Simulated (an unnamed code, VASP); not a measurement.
# SbS: VASP beside the unnamed code

```
CELL_PARAMETERS angstrom
0.00000 2.98339 2.98339
2.98339 0.00000 2.98339
2.98339 2.98339 0.00000
ATOMIC_POSITIONS crystal
S 0.00000 0.00000 0.00000
Sb 0.50000 0.50000 0.50000
```

Alike in both runs: task single point; functional r2SCAN; k mesh 10 × 10 × 10; occupations fermi-dirac, width 0.0137 eV; no spin polarisation.

```csv
,VASP,unnamed code
version,VASP 6.6.1,unnamed code
potentials or method,"VASP PAW PBE potentials, release 64 (S, Sb)",PAW plane waves
plane-wave cutoff (eV),550,500
valence electrons in the cell,11,21
```

```tsv
	VASP	unnamed code	unnamed code less VASP
pressure (GPa)	-6.1	-5.9	+0.19
```

VASP's potentials were made for PBE, not for r2SCAN. The functional is the same, so the differences come from potentials, cutoffs and numerics. VASP's potentials hold 11 valence electrons a cell and the unnamed code's 21, so a difference there can come from the potentials and not from the codes.

Spin-orbit coupling is off throughout.
